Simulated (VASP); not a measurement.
Input of a VASP 6.6.1 run:

File INCAR:

```
SYSTEM = Nb
  PREC = Accurate
  ENCUT = 500
  EDIFF = 1E-6
  ISMEAR = 0
  SIGMA = 0.05
  LREAL = .False.
  LASPH = .True.
  NELM = 120
  ALGO = Normal
  ISIF = 2
  LWAVE = .False.
  LCHARG = .True.
  GGA = PE
  LELF = .True.
  LVHAR = .True.
  NBANDS = 12
  GGA_COMPAT = .False.
```

The input KPOINTS:

```
regular mesh
0
Gamma
  18 18 18
  0 0 0
```

Contents of POSCAR:

```
Nb
1.0
    0.0000000000      2.1088870638      2.1088870638
    2.1088870638      0.0000000000      2.1088870638
    2.1088870638      2.1088870638      0.0000000000
Nb
1
Direct
    0.0000000000      0.0000000000      0.0000000000
```

Potentials or basis: VASP PAW PBE potentials, release 64 (Nb_sv).

Command:

```bash
$ cat potpaw_PBE.64/Nb_sv/POTCAR > POTCAR
$ mpirun -np 1 vasp_std > vasp.out
```

**Question.** Predict the pressure.

**Answer.** -0.3 GPa.

**Question.** What does it give for the band gap on the k mesh?

**Answer.** Zero (an odd number of electrons rules out a gap without spin polarisation).

The PBE single point behind this needed 35 s (wall time) on one MPI rank of Intel Xeon 8481C. The host was shared, so the time is rough.
